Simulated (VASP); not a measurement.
# Si2Mo (I4/mmm) in VASP: single point with PBE-based screened hybrid with 30 % exact exchange

Aim: the single point of Si2Mo with PBE-based screened hybrid with 30 % exact exchange.

Everything below comes from runs of VASP 6.6.1. Logs are shortened: lines on timing, memory, paths and dates and some standing lists are left out, and cuts for length are marked.

### 1 The cell of the first run

The structure is tetragonal, space group I4/mmm (No. 139). The conventional cell has a = 3.204 Å, b = 3.204 Å, c = 7.843 Å, α = 90.00°, β = 90.00°, γ = 90.00°. Within 3.4 Å of Si (site symmetry 4mm) lie 9 Si at 2.59 to 3.20 Å and 5 Mo at 2.61 to 2.63 Å. Mo (site symmetry 4/mmm) has 10 Si at 2.61 to 2.63 Å and 4 Mo at 3.20 Å within 3.4 Å.

### 2 Single point, PBE-based screened hybrid with 30 % exact exchange

Input file POSCAR:

```
Si2Mo
1.0
   -1.6018812136      1.6018812136      3.9212716889
    1.6018812136     -1.6018812136      3.9212716889
    1.6018812136      1.6018812136     -3.9212716889
Si Mo
2 1
Direct
    0.3351230337      0.3351230337      0.0000000000
    0.6648769663      0.6648769663      0.0000000000
    0.0000000000      0.0000000000      0.0000000000
```

Input file INCAR.step1:

```
SYSTEM = Si2Mo
PREC     = Accurate       ! precision mode
ENCUT    = 450            ! plane-wave cutoff, eV
EDIFF    = 1E-5           ! SCF threshold, eV
ISMEAR   = 0              ! smearing method
SIGMA    = 0.05           ! smearing width, eV
LREAL    = .False.        ! projectors in reciprocal space
LASPH    = .True.         ! aspherical terms in the spheres
NELM     = 120            ! most SCF steps
ALGO     = Normal         ! electronic algorithm
ISIF     = 2              ! what is computed and relaxed
LWAVE    = .True.         ! write WAVECAR
LCHARG   = .False.        ! write CHGCAR
NBANDS   = 18             ! bands
GGA      = PE             ! functional
GGA_COMPAT= .False.      
KPAR     = 8
```

Input file INCAR.step2:

```
SYSTEM = Si2Mo
PREC     = Accurate       ! precision mode
ENCUT    = 450            ! plane-wave cutoff, eV
EDIFF    = 1E-6           ! SCF threshold, eV
ISMEAR   = 0              ! smearing method
SIGMA    = 0.05           ! smearing width, eV
LREAL    = .False.        ! projectors in reciprocal space
LASPH    = .True.         ! aspherical terms in the spheres
NELM     = 120            ! most SCF steps
ALGO     = Normal         ! electronic algorithm
ISIF     = 2              ! what is computed and relaxed
LWAVE    = .False.        ! write WAVECAR
LCHARG   = .False.        ! write CHGCAR
GGA      = PE             ! functional
LHFCALC  = .True.         ! exact exchange
AEXX     = 0.3            ! exact-exchange fraction
HFSCREEN = 0.20787        ! screening, 1/A
PRECFOCK = Normal       
NBANDS   = 18             ! bands
ISTART   = 1            
GGA_COMPAT= .False.      
KPAR     = 8
```

Input file KPOINTS:

```
regular mesh
0
Gamma
  8 8 8
  0 0 0
```

Potentials or basis: VASP PAW PBE potentials, release 64 (Si, Mo_sv).

Command:

```
$ cat potpaw_PBE.64/Si/POTCAR potpaw_PBE.64/Mo_sv/POTCAR > POTCAR
$ cp INCAR.step1 INCAR
$ mpirun -np 8 vasp_std > vasp.out
$ cp INCAR.step2 INCAR
$ mpirun -np 8 vasp_std > vasp.out
```

OUTCAR:

```text
SYSTEM = Si2Mo
   PREC = Accurate
   ENCUT = 450
   EDIFF = 1E-6
   ISMEAR = 0
   LREAL = .False.
   LASPH = .True.
   NELM = 120
   ISIF = 2
   GGA = PE
   LHFCALC = .True.
   AEXX = 0.3
   HFSCREEN = 0.20787
   PRECFOCK = Normal
   ISTART = 1

 ion  position               nearest neighbor table
   1  0.335  0.335  0.000-   2 2.59   3 2.61   3 2.61   3 2.61   3 2.61   3 2.63   2 2.63   2 2.63
                             2 2.63   2 2.63
   2  0.665  0.665  0.000-   1 2.59   3 2.61   3 2.61   3 2.61   3 2.61   3 2.63   1 2.63   1 2.63
                             1 2.63   1 2.63
   3  0.000  0.000  0.000-   2 2.61   2 2.61   2 2.61   1 2.61   2 2.61   1 2.61   1 2.61   1 2.61
                             1 2.63   2 2.63

  LATTYP: Found a body centered tetragonal cell.
 ALAT       =     3.2037624272
 C/A-ratio  =     2.4479166468

  Lattice vectors:

 A1 = (  -1.6018812136,   1.6018812136,   3.9212716889)
 A2 = (   1.6018812136,  -1.6018812136,   3.9212716889)
 A3 = (   1.6018812136,   1.6018812136,  -3.9212716889)

Analysis of symmetry for initial positions (statically):
=====================================================================
 Subroutine PRICEL returns:
 Original cell was already a primitive cell.

 Routine SETGRP: Setting up the symmetry group for a
 body centered tetragonal supercell.

 Subroutine GETGRP returns: Found 16 space group operations
 (whereof 16 operations were pure point group operations)
 out of a pool of 16 trial point group operations.

The static configuration has the point symmetry D_4h.

Analysis of symmetry for dynamics (positions and initial velocities):
=====================================================================
 Subroutine PRICEL returns:
 Original cell was already a primitive cell.

 Routine SETGRP: Setting up the symmetry group for a
 body centered tetragonal supercell.

 Subroutine GETGRP returns: Found 16 space group operations
 (whereof 16 operations were pure point group operations)
 out of a pool of 16 trial point group operations.

The dynamic configuration has the point symmetry D_4h.

 Subroutine INISYM returns: Found 16 space group operations
 (whereof 16 operations are pure point group operations),
 and found     1 'primitive' translations

----------------------------------------------------------------------------------------

                                     Primitive cell

  volume of cell :      40.2483
[... 98 lines left out ...]
   ISYM   =      3    0-nonsym 1-usesym 2-fastsym
   POTIM  = 0.5000    time-step for ionic-motion
   TEBEG  =    0.0;   TEEND  =   0.0 temperature during run
   PSTRESS=    0.0 pullay stress
   NELECT =      22.0000    total number of electrons
   NUPDOWN=      -1.0000    fix difference up-down
   EMIN   =  10.00;   EMAX   =-10.00  energy-range for DOS
   EFERMI =   0.00;   METHOD = LEGACY
   ISMEAR =     0;   SIGMA  =   0.05  broadening in eV -4-tet -1-fermi 0-gaus
   EFERMI_NEDOS =   21; number of points for ismear=-14 and -15
   IALGO  =     38    algorithm
   IMIX   =      1    mixing-type and parameters
     AMIX     =   0.40;   BMIX     =  1.00
     AMIX_MAG =   1.60;   BMIX_MAG =  1.00
  volume/ion in A,a.u.               =      13.42        90.54
  Fermi-wavevector in a.u.,A,eV,Ry     =   1.338546  2.529485 24.377622  1.791705
  Thomas-Fermi vector in A             =   2.467008
   LORBIT       =      0    0 simple, 1 ext, 2 COOP (PROOUT), +10 PAW based schemes
   GGA     = PE    functional components
   LHFCALC =     T    Hartree Fock is set to
   PRECFOCK=normal    Normal, Fast or Accurate (Low or Medium for compatibility)
   ENCUT4O =  -1.0   cutoff for four orbital integrals eV
   NKREDX  =     1    reduce k-point grid by
   NKREDY  =     1    reduce k-point grid by
   NKREDZ  =     1    reduce k-point grid by
   AEXX    =    0.3000 exact exchange contribution
   HFSCREEN=    0.2079 screening length (either q_TF or 0.3 A-1)
   HFSCREENC=   0.2079 screening length for correlation (either q_TF or 0.3 A-1)
   ENCUTFOCK=  -1.0 apply spherical cutoff to Coloumb kernel
   IVDW    =     0    specifies the selected vdW correction
   LEPSILON=     F    determine dielectric tensor
   LRPA    =     F    only Hartree local field effects (RPA)
 non-spin polarized calculation
 Gauss-broadening in eV      SIGMA  =   0.05
  energy-cutoff  :      450.00
  volume of cell :       40.25
 maximum number of plane-waves:       897
  NGX = 24; NGY = 24; NGZ = 24

 number of electron      22.0000001 magnetization

 Free energy of the ion-electron system (eV)
  ---------------------------------------------------
  ext. energy  EPLUGINS =         0.00000000
  ---------------------------------------------------
  free energy    TOTEN  =       -27.86014724 eV

  energy without entropy =      -27.85979614  energy(sigma->0) =      -27.85997169

 E-fermi :  12.2420     XC(G=0):  -9.7007

 val. band max:       12.0367348672   @ k =   0.5000   0.5000   0.3750
 cond. band min:      12.2658057943   @ k =  -0.3750   0.5000   0.3750
 fundamental gap:      0.2290709271
 Fermi energy:        12.2419589809

 k-point     1 :       0.0000    0.0000    0.0000
  band No.  band energies     occupation
      1     -53.4348      2.00000
      2     -25.9333      2.00000
      3     -25.8089      2.00000
      4     -25.8089      2.00000
      5      -3.3038      2.00000
      6       4.7478      2.00000
[... 481 lines left out ...]
      5       1.4152      2.00000
      6       2.0722      2.00000
[... 10 lines left out ...]
     17      19.9809      0.00000
     18      21.5306      0.00000

 [... further k-points ...]

------------------------ aborting loop because EDIFF is reached ----------------------------------------

  FORCE on cell =-STRESS in cart. coord.  units (eV):
  Direction    XX          YY          ZZ          XY          YZ          ZX
  --------------------------------------------------------------------------------------
  -------------------------------------------------------------------------------------
  Total       -1.0059621     -1.0059621     -1.3863636      0.0000000      0.0000000      0.0000000
  in kB      -40.0446649    -40.0446649    -55.1874309      0.0000000      0.0000000      0.0000000
  external PRESSURE =     -45.0922535 kB  Pullay stress =       0.0000000 kB

 VOLUME and BASIS-vectors are now :
 -----------------------------------------------------------------------------
  energy-cutoff  :      450.00
  volume of cell :       40.25
      direct lattice vectors                 reciprocal lattice vectors
    -1.601881214  1.601881214  3.921271689     0.000000000  0.312133007  0.127509655
     1.601881214 -1.601881214  3.921271689     0.312133007  0.000000000  0.127509655
     1.601881214  1.601881214 -3.921271689     0.312133007  0.312133007  0.000000000

 POSITION                                       TOTAL-FORCE (eV/Angst)
 -----------------------------------------------------------------------------------
      0.00000      0.00000      2.62822        -0.000000     -0.000000      0.198346
      0.00000      0.00000      5.21433         0.000000      0.000000     -0.198346
      0.00000      0.00000      0.00000        -0.000000     -0.000000      0.000000
 -----------------------------------------------------------------------------------
    total drift:                                0.000000      0.000000     -0.000000

  FREE ENERGIE OF THE ION-ELECTRON SYSTEM (eV)
  ---------------------------------------------------
  free  energy   TOTEN  =       -27.8601472400 eV

  energy  without entropy=      -27.8597961432  energy(sigma->0) =      -27.85997169
```

OUTCAR.step1:

```text
SYSTEM = Si2Mo
   PREC = Accurate
   ENCUT = 450
   EDIFF = 1E-5
   ISMEAR = 0
   LREAL = .False.
[... 733 lines left out ...]
      0.00000      0.00000      2.62822         0.000000      0.000000     -0.014714
      0.00000      0.00000      5.21433        -0.000000     -0.000000      0.014714
      0.00000      0.00000      0.00000         0.000000      0.000000     -0.000000
 -----------------------------------------------------------------------------------
    total drift:                                0.000000     -0.000000     -0.000000

  FREE ENERGIE OF THE ION-ELECTRON SYSTEM (eV)
  ---------------------------------------------------
  free  energy   TOTEN  =       -23.2597200510 eV

  energy  without entropy=      -23.2593689541  energy(sigma->0) =      -23.25954450
```

It took 88 min on 8 MPI ranks of Intel Xeon Platinum 8375C at 2.90GHz (Ice Lake), shared host; peak memory 0.33 GiB.

Results:

```
Free energy            : -27.8601 eV
Pressure               : -4.5 GPa
Largest force          : 0.198 eV/Å
Band gap on the k mesh : zero (bands 11 and 12 overlap by 1.03 eV)
```

Forces in eV/Å, atoms in the order of the input:
```
Si   0.000  0.000  0.198
Si   0.000  0.000 -0.198
Mo   0.000  0.000  0.000
```

Stress tensor (GPa, compression positive):
```
-4.00  0.00  0.00
 0.00 -4.00  0.00
 0.00  0.00 -5.52
```

Caveat: the cell stands under tension; the PAW data sets were made with another functional, which shifts forces and pressure a little.

The gap in the log of VASP goes by the Fermi energy; the results here count the filled bands.